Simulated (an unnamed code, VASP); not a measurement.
One calculation of ErNiH3, two programs

```
CELL_PARAMETERS angstrom
3.53160 0.00000 0.00000
0.00000 3.53160 0.00000
0.00000 0.00000 3.53160
ATOMIC_POSITIONS crystal
Ni 0.00000 0.00000 0.00000
Er 0.50000 0.50000 0.50000
H 0.50000 0.00000 0.00000
H 0.00000 0.50000 0.00000
H 0.00000 0.00000 0.50000
```

Alike in both runs: task single point; functional PBE; k mesh 7 × 7 × 7; occupations fermi-dirac, width 0.0519 eV; no spin polarisation.

|  | VASP | unnamed code |
| --- | --- | --- |
| version | VASP 6.6.1 | unnamed code |
| potentials or method | VASP PAW PBE potentials, release 64 (Ni, Er, H) | PAW plane waves |
| plane-wave cutoff (eV) | 600 | 420 |
| valence electrons in the cell | 35 | 43 |

The unnamed code gave:

| Property | Result |
| --- | --- |
| pressure (GPa) | -0.1 |

Which values does VASP return?

Pressure (GPa): 0.1.

VASP's potentials hold 35 valence electrons a cell and the unnamed code's 43, so a difference there can come from the potentials and not from the codes.

Neither program's run includes spin-orbit coupling.

Time and hardware:

|  | VASP | unnamed code |
| --- | --- | --- |
| wall time | not given | 45 s |
| run on | 1 core | 1 thread |
| processor | Intel Xeon 8259CL | Arm Neoverse V1 |
| launch command | `mpirun -np 1 vasp_std > vasp.out` | `dft run input.yaml --threads 1 --pin off --max-ram 2560MiB --backend cpu --events-out ev --progress --plain --runs-dir out` |

Each run was timed once on a host shared with other jobs, which can slow it. A run may also have computed things that aren't shown. The unnamed code was a development build. These times show the scale of the cost.
